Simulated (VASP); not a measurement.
# Sr (P6_3/mmc) in VASP: relaxation of cell and atoms with PBE

Aim: the relaxation of cell and atoms of Sr with PBE.

Program: VASP 6.6.1. These are calculated values, not measurements. Logs are shortened: lines on timing, memory, paths and dates and some standing lists are left out, and cuts for length are marked.

## (1) The cell of the first run

Symmetry: P6_3/mmc, No. 194, hexagonal system. The conventional cell has a = 4.249 Å, b = 4.249 Å, c = 13.931 Å, α = 90.00°, β = 90.00°, γ = 120.00°. Sr (site symmetry -3m) has 12 Sr at 4.25 to 4.26 Å within 5.6 Å. Within 5.6 Å of Sr (site symmetry -6m2) lie 12 Sr at 4.25 to 4.26 Å.

This isn't the form of Sr at room conditions, which is fcc.

## (2) Relaxation of cell and atoms, PBE, target pressure 1 GPa, at which the enthalpy is minimised

Input file INCAR:

```
SYSTEM = Sr
PREC = Accurate
ENCUT = 600
EDIFF = 1E-7
ISMEAR = 0
SIGMA = 0.1
LREAL = .FALSE.
LASPH = .TRUE.
NELM = 80
ALGO = Fast
ISIF = 3
LWAVE = .FALSE.
LCHARG = .FALSE.
GGA = PE
IBRION = 2
NSW = 70
EDIFFG = -0.008
PSTRESS = 10.0
```

Input file KPOINTS:

```
Automatic mesh
0
G
  12 12 4
  0 0 0
```

Input file POSCAR:

```
Sr
1.0
    4.2489333435      0.0000000000      0.0000000000
   -2.1244666718      3.6796842144      0.0000000000
    0.0000000000      0.0000000000     13.9314424624
Sr
4
Direct
    0.0000000000      0.0000000000      0.0000000000
    0.3333333333      0.6666666667      0.2500000000
    0.0000000000      0.0000000000      0.5000000000
    0.6666666667      0.3333333333      0.7500000000
```

Potentials or basis: VASP PAW PBE potentials, release 64 (Sr_sv).

Run with:

```
> cat potpaw_PBE.64/Sr_sv/POTCAR > POTCAR
> mpirun -np 1 vasp_std > vasp.out
```

OUTCAR:

```text
SYSTEM = Sr
   PREC = Accurate
   ENCUT = 600
   EDIFF = 1E-7
   ISMEAR = 0
   LREAL = .FALSE.
   LASPH = .TRUE.
   NELM = 80
   ISIF = 3
   GGA = PE
   IBRION = 2
   NSW = 70
   EDIFFG = -0.008
   PSTRESS = 10.0

 ion  position               nearest neighbor table
   1  0.000  0.000  0.000-   2 4.26   4 4.26   2 4.26   4 4.26   4 4.26   2 4.26
   2  0.333  0.667  0.250-   1 4.26   3 4.26   1 4.26   3 4.26   1 4.26   3 4.26
   3  0.000  0.000  0.500-   2 4.26   4 4.26   2 4.26   4 4.26   4 4.26   2 4.26
   4  0.667  0.333  0.750-   1 4.26   3 4.26   1 4.26   3 4.26   1 4.26   3 4.26

  LATTYP: Found a hexagonal cell.
 ALAT       =     4.2489333435
 C/A-ratio  =     3.2788093708

  Lattice vectors:

 A1 = (   4.2489333435,   0.0000000000,   0.0000000000)
 A2 = (  -2.1244666718,   3.6796842144,   0.0000000000)
 A3 = (   0.0000000000,   0.0000000000,  13.9314424624)

Analysis of symmetry for initial positions (statically):
=====================================================================
 Subroutine PRICEL returns:
 Original cell was already a primitive cell.

 Routine SETGRP: Setting up the symmetry group for a
 hexagonal supercell.

 Subroutine GETGRP returns: Found 24 space group operations
 (whereof 12 operations were pure point group operations)
 out of a pool of 24 trial point group operations.

The static configuration has the point symmetry D_3d.
 The point group associated with its full space group is D_6h.

Analysis of symmetry for dynamics (positions and initial velocities):
=====================================================================
 Subroutine PRICEL returns:
 Original cell was already a primitive cell.

 Routine SETGRP: Setting up the symmetry group for a
 hexagonal supercell.

 Subroutine GETGRP returns: Found 24 space group operations
 (whereof 12 operations were pure point group operations)
 out of a pool of 24 trial point group operations.

The dynamic configuration has the point symmetry D_3d.
 The point group associated with its full space group is D_6h.

 Subroutine INISYM returns: Found 24 space group operations
 (whereof 12 operations are pure point group operations),
 and found     1 'primitive' translations

----------------------------------------------------------------------------------------

                                     Primitive cell

  volume of cell :     217.8144

  direct lattice vectors                    reciprocal lattice vectors
     4.248933344  0.000000000  0.000000000     0.235353186  0.135881225  0.000000000
    -2.124466672  3.679684214  0.000000000     0.000000000  0.271762451  0.000000000
     0.000000000  0.000000000 13.931442462     0.000000000  0.000000000  0.071780076

  length of vectors
     4.248933344  4.248933343 13.931442462     0.271762451  0.271762451  0.071780076

  position of ions in fractional coordinates (direct lattice)
     0.000000000  0.000000000  0.000000000
     0.333333333  0.666666667  0.250000000
     0.000000000  0.000000000  0.500000000
     0.666666667  0.333333333  0.750000000

  ion indices of the primitive-cell ions
   primitive index   ion index
                 1           1
                 2           2
                 3           3
                 4           4

----------------------------------------------------------------------------------------

 KPOINTS: Automatic mesh

Automatic generation of k-mesh.
 Grid dimensions read from file:
 generate k-points for:   12   12    4

 Generating k-lattice:

  Cartesian coordinates                     Fractional coordinates (reciprocal lattice)
     0.019612766  0.011323435  0.000000000     0.083333333  0.000000000  0.000000000
     0.000000000  0.022646871  0.000000000     0.000000000  0.083333333  0.000000000
     0.000000000  0.000000000  0.017945019     0.000000000  0.000000000  0.250000000

  Length of vectors
     0.022646871  0.022646871  0.017945019

  Shift w.r.t. Gamma in fractional coordinates (k-lattice)
     0.000000000  0.000000000  0.000000000

 Subroutine IBZKPT returns following result:
 ===========================================

 Found     57 irreducible k-points:

 Following reciprocal coordinates:
            Coordinates               Weight
  0.000000  0.000000  0.000000      1.000000
  0.083333 -0.000000  0.000000      6.000000
  0.166667  0.000000  0.000000      6.000000
  0.250000 -0.000000  0.000000      6.000000
  0.333333  0.000000  0.000000      6.000000
  0.416667 -0.000000  0.000000      6.000000
[... 16 lines left out ...]
  0.250000 -0.000000  0.250000     12.000000
  0.333333  0.000000  0.250000     12.000000
 [... further k-points ...]
   k-points           NKPTS =     57   k-points in BZ     NKDIM =     57   number of bands    NBANDS=     24
   number of dos      NEDOS =    301   number of ions     NIONS =      4
   total plane-waves  NPLWV = 145152
   dimension x,y,z NGX =    36 NGY =   36 NGZ =  112
   dimension x,y,z NGXF=    72 NGYF=   72 NGZF=  224
   ions per type =               4
   NGX,Y,Z   is equivalent  to a cutoff of  14.09, 14.09, 13.37 a.u.
   NGXF,Y,Z  is equivalent  to a cutoff of  28.17, 28.17, 26.73 a.u.
 SYSTEM =  Sr
   PREC   = accura    normal or accurate (medium, high low for compatibility)
   ISTART =      0    job   : 0-new  1-cont  2-samecut
   ICHARG =      2    charge: 1-file 2-atom 10-const
   ISPIN  =      1    spin polarized calculation?
   LNONCOLLINEAR =      F non collinear calculations
   LSORBIT =      F    spin-orbit coupling
   LASPH  =      T    aspherical Exc in radial PAW
   ENCUT  =  600.0 eV  44.10 Ry    6.64 a.u.   8.49  8.49 27.82*2*pi/ulx,y,z
   NELM   =     80;   NELMIN=  2; NELMDL= -5     # of ELM steps
   EDIFF  = 0.1E-06   stopping-criterion for ELM
   LREAL  =      F    real-space projection
   EDIFFG = -.8E-02   stopping-criterion for IOM
   NSW    =     70    number of steps for IOM
   IBRION =      2    ionic relax: 0-MD 1-quasi-New 2-CG
   NFREE  =      1    steps in history (QN), initial steepest desc. (CG)
   ISIF   =      3    stress and relaxation
   ISYM   =      2    0-nonsym 1-usesym 2-fastsym
   POTIM  = 0.5000    time-step for ionic-motion
   TEBEG  =    0.0;   TEEND  =   0.0 temperature during run
   PSTRESS=   10.0 pullay stress
   NELECT =      40.0000    total number of electrons
   NUPDOWN=      -1.0000    fix difference up-down
   EMIN   =  10.00;   EMAX   =-10.00  energy-range for DOS
   EFERMI =   0.00;   METHOD = LEGACY
   ISMEAR =     0;   SIGMA  =   0.10  broadening in eV -4-tet -1-fermi 0-gaus
   EFERMI_NEDOS =   21; number of points for ismear=-14 and -15
   IALGO  =     68    algorithm
   IMIX   =      4    mixing-type and parameters
     AMIX     =   0.40;   BMIX     =  1.00
     AMIX_MAG =   1.60;   BMIX_MAG =  1.00
  volume/ion in A,a.u.               =      54.45       367.47
  Fermi-wavevector in a.u.,A,eV,Ry     =   0.930535  1.758456 11.781218  0.865895
  Thomas-Fermi vector in A             =   2.056933
   LORBIT       =      0    0 simple, 1 ext, 2 COOP (PROOUT), +10 PAW based schemes
   GGA     = PE    functional components
   LHFCALC =     F    Hartree Fock is set to
   AEXX    =    0.0000 exact exchange contribution
   IVDW    =     0    specifies the selected vdW correction
   LEPSILON=     F    determine dielectric tensor
   LRPA    =     F    only Hartree local field effects (RPA)
 conjugate gradient relaxation of ions
 non-spin polarized calculation
 RMM-DIIS sequential band-by-band and
 Gauss-broadening in eV      SIGMA  =   0.10
  energy-cutoff  :      600.00
  volume of cell :      217.81
 maximum number of plane-waves:      7333
 NGX is ok and might be reduce to    36

--------------------------------------- Ionic step        1  -------------------------------------------

 number of electron      40.0000001 magnetization

 Free energy of the ion-electron system (eV)
  ---------------------------------------------------
  ext. energy  EPLUGINS =         0.00000000
  ---------------------------------------------------
  free energy    TOTEN  =        -6.55421791 eV

  energy without entropy =       -6.52958459  energy(sigma->0) =       -6.54190125

------------------------ aborting loop because EDIFF is reached ----------------------------------------

  FORCE on cell =-STRESS in cart. coord.  units (eV):
  Direction    XX          YY          ZZ          XY          YZ          ZX
  --------------------------------------------------------------------------------------
  -------------------------------------------------------------------------------------
  Total        0.1878332      0.1878332      0.1724713     -0.0000000     -0.0000000      0.0000000
  in kB        1.3816448      1.3816448      1.2686472     -0.0000000     -0.0000000      0.0000000
  external PRESSURE =      -8.6560211 kB  Pullay stress =      10.0000000 kB

 VOLUME and BASIS-vectors are now :
 -----------------------------------------------------------------------------
  energy-cutoff  :      600.00
  volume of cell :      217.81
      direct lattice vectors                 reciprocal lattice vectors
     4.248933344  0.000000000  0.000000000     0.235353186  0.135881225  0.000000000
    -2.124466672  3.679684214  0.000000000     0.000000000  0.271762451  0.000000000
     0.000000000  0.000000000 13.931442462     0.000000000  0.000000000  0.071780076
[... 90 lines left out ...]
  FREE ENERGIE OF THE ION-ELECTRON SYSTEM (eV)
  ---------------------------------------------------
  free  energy   TOTEN  =        -6.5089703500 eV

  energy  without entropy=       -6.4856197380  energy(sigma->0) =       -6.49729504

  enthalpy is  TOTEN    =        -5.2333300891 eV   P V=        1.2756402609

--------------------------------------- Ionic step        4  -------------------------------------------

 number of electron      39.9999999 magnetization

 Free energy of the ion-electron system (eV)
  ---------------------------------------------------
  ext. energy  EPLUGINS =         0.00000000
  ---------------------------------------------------
  free energy    TOTEN  =        -6.50734479 eV

  energy without entropy =       -6.48402288  energy(sigma->0) =       -6.49568384

 E-fermi :   1.8710     XC(G=0):  -7.5798

 val. band max:        1.8664867724   @ k =   0.3333   0.1667   0.0000
 cond. band min:       1.8750097569   @ k =   0.2500  -0.0000   0.0000
 fundamental gap:      0.0085229845
 Fermi energy:         1.8710205277

 k-point     1 :       0.0000    0.0000    0.0000
  band No.  band energies     occupation
      1     -34.6231      2.00000
      2     -34.6142      2.00000
      3     -34.6124      2.00000
      4     -34.6035      2.00000
      5     -16.7476      2.00000
      6     -16.6256      2.00000
[... 16 lines left out ...]
     23       3.1489      0.00000
     24       4.1289      0.00000
[... 598 lines left out ...]
      2     -34.6056      2.00000
      3     -34.6009      2.00000
      4     -34.5980      2.00000
      5     -16.7074      2.00000
      6     -16.6918      2.00000
[... 16 lines left out ...]
     23       2.4990      0.00000
     24       2.6517      0.00000

 [... further k-points ...]

------------------------ aborting loop because EDIFF is reached ----------------------------------------

  FORCE on cell =-STRESS in cart. coord.  units (eV):
  Direction    XX          YY          ZZ          XY          YZ          ZX
  --------------------------------------------------------------------------------------
  -------------------------------------------------------------------------------------
  Total        1.2861654      1.2861654      1.2605086     -0.0000000      0.0000000      0.0000000
  in kB       10.0954943     10.0954943      9.8941062     -0.0000000      0.0000000      0.0000000
  external PRESSURE =       0.0283649 kB  Pullay stress =      10.0000000 kB

 VOLUME and BASIS-vectors are now :
 -----------------------------------------------------------------------------
  energy-cutoff  :      600.00
  volume of cell :      204.12
      direct lattice vectors                 reciprocal lattice vectors
     4.158330784 -0.000000000  0.000000000     0.240481109  0.138841833  0.000000000
    -2.079165392  3.601220096 -0.000000000     0.000000000  0.277683666  0.000000000
     0.000000000 -0.000000000 13.630478994     0.000000000  0.000000000  0.073364993

 POSITION                                       TOTAL-FORCE (eV/Angst)
 -----------------------------------------------------------------------------------
      0.00000     -0.00000     13.63048        -0.000000     -0.000000     -0.000000
     -0.00000      2.40081      3.40762        -0.000000     -0.000000      0.000000
      4.15833     -0.00000      6.81524        -0.000000      0.000000     -0.000000
      2.07917      1.20041     10.22286         0.000000      0.000000     -0.000000
 -----------------------------------------------------------------------------------
    total drift:                               -0.000000      0.000000      0.000000

  FREE ENERGIE OF THE ION-ELECTRON SYSTEM (eV)
  ---------------------------------------------------
  free  energy   TOTEN  =        -6.5073447899 eV

  energy  without entropy=       -6.4840228810  energy(sigma->0) =       -6.49568384

  enthalpy is  TOTEN    =        -5.2333453598 eV   P V=        1.2739994301

 reached required accuracy - stopping structural energy minimisation
```

It took 63 min on 1 thread of Intel Xeon 8259CL, shared host; peak memory 0.61 GiB.

What came out:

```yaml
Free_energy: -6.5073 eV
Relaxed_volume: 51.03 Å³/atom
Relaxed_cell: a = 4.158 Å, b = 4.158 Å, c = 13.630 Å, α = 90.00°, β = 90.00°, γ = 120.00°
Space_group_after_relaxing_to_0.1_Å: P6_3/mmc (No. 194)
Energy_change_on_relaxing_the_run_minimises_the_enthalpy: +11.7 meV/atom
Ionic_steps: 4
Pressure_after_relaxing: 1.0 GPa
Band_gap_on_the_k_mesh: zero (bands 20 and 21 overlap by 0.18 eV)
```

The path:
```
step  energy change (eV)  largest force (eV/Å)  pressure (GPa)  volume (Å³)
   1              0.0000                0.0000            0.13       217.81
   2              0.0230                0.0000            0.69       208.67
   3              0.0452                0.0000            0.98       204.38
   4              0.0469                0.0000            1.00       204.12
```

Final structure:
```xyz
4
Lattice="4.1583 0.0000 0.0000 -2.0792 3.6012 0.0000 0.0000 0.0000 13.6305" Properties=species:S:1:pos:R:3 pbc="T T T"
Sr    0.0000    0.0000   13.6305
Sr    0.0000    2.4008    3.4076
Sr    4.1583    0.0000    6.8152
Sr    2.0792    1.2004   10.2229
```

Caveat: the cell is relaxed towards a set pressure, so the run minimises the enthalpy, not the energy.
